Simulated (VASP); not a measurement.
Set up this calculation in VASP 6.6.1, as the native input.

```
Task                   : single point
Functional             : PBE
Potentials or basis    : VASP PAW PBE potentials, release 64 (Ti_sv, O)
Cutoff                 : 520 eV
k mesh                 : 5 × 3 × 5
Occupations            : fermi-dirac, width 0.02 eV
Spin                   : no spin polarisation
Dipole correction      : no
Further INCAR settings : LREAL = Auto; ALGO = Normal; EDIFF = 1e-06; NBANDS = 114
```

The structure of TiO2 lies in POSCAR:

```
TiO2
1.0
    5.1450000000      0.0000000000      0.0000000000
    0.0000000000      9.1850000000      0.0000000000
    0.0000000000      0.0000000000      5.6104100000
Ti O
8 16
Direct
    0.1371823708      0.1290523634      0.9100455363
    0.6371823708      0.3709476366      0.0899544637
    0.8628176292      0.6290523634      0.5899544637
    0.3628176292      0.8709476366      0.4100455363
    0.8628176292      0.8709476366      0.0899544637
    0.3628176292      0.6290523634      0.9100455363
    0.1371823708      0.3709476366      0.4100455363
    0.6371823708      0.1290523634      0.5899544637
    0.4642276834      0.2304040515      0.8913057234
    0.9642276834      0.2695959485      0.1086942766
    0.5357723166      0.7304040515      0.6086942766
    0.0357723166      0.7695959485      0.3913057234
    0.5357723166      0.7695959485      0.1086942766
    0.0357723166      0.7304040515      0.8913057234
    0.4642276834      0.2695959485      0.3913057234
    0.9642276834      0.2304040515      0.6086942766
    0.8157764811      0.0099384869      0.8533740438
    0.3157764811      0.4900615131      0.1466259562
    0.1842235189      0.5099384869      0.6466259562
    0.6842235189      0.9900615131      0.3533740438
    0.1842235189      0.9900615131      0.1466259562
    0.6842235189      0.5099384869      0.8533740438
    0.8157764811      0.4900615131      0.3533740438
    0.3157764811      0.0099384869      0.6466259562
```

This cell differs from its parent crystal: z stretched by +3 %, then relaxed in part.

These files were run (other wordings do the same):

INCAR

```
SYSTEM = TiO2
ALGO     = Normal         ! electronic algorithm
EDIFF    = 1E-6           ! SCF threshold, eV
ENCUT    = 520            ! plane-wave cutoff, eV
GGA      = PE             ! functional
ISIF     = 2              ! what is computed and relaxed
ISMEAR   = -1             ! smearing method
LASPH    = .True.         ! aspherical terms in the spheres
LCHARG   = .True.         ! write CHGCAR
LELF     = .True.         ! ELF
LREAL    = Auto         
LVHAR    = .True.       
LWAVE    = .False.        ! write WAVECAR
NBANDS   = 114            ! bands
NELM     = 80             ! most SCF steps
PREC     = Accurate       ! precision mode
SIGMA    = 0.02           ! smearing width, eV
```

KPOINTS

```
k-points
0
Gamma
  5 3 5
  0 0 0
```

Potentials or basis: VASP PAW PBE potentials, release 64 (Ti_sv, O).

Run with:

```bash
$ cat potpaw_PBE.64/Ti_sv/POTCAR potpaw_PBE.64/O/POTCAR > POTCAR
$ mpirun -np 1 vasp_std > vasp.out
```

It gave:

```
Pressure               : -0.3 GPa
Largest force          : 0.057 eV/Å
Band gap on the k mesh : 2.42 eV
```

Caveat: the cell differs from its parent crystal (z stretched by +3 %, then relaxed in part).

Run time: 19 min on 1 thread of Intel Xeon 8481C, on a shared host, peak memory 0.52 GiB.
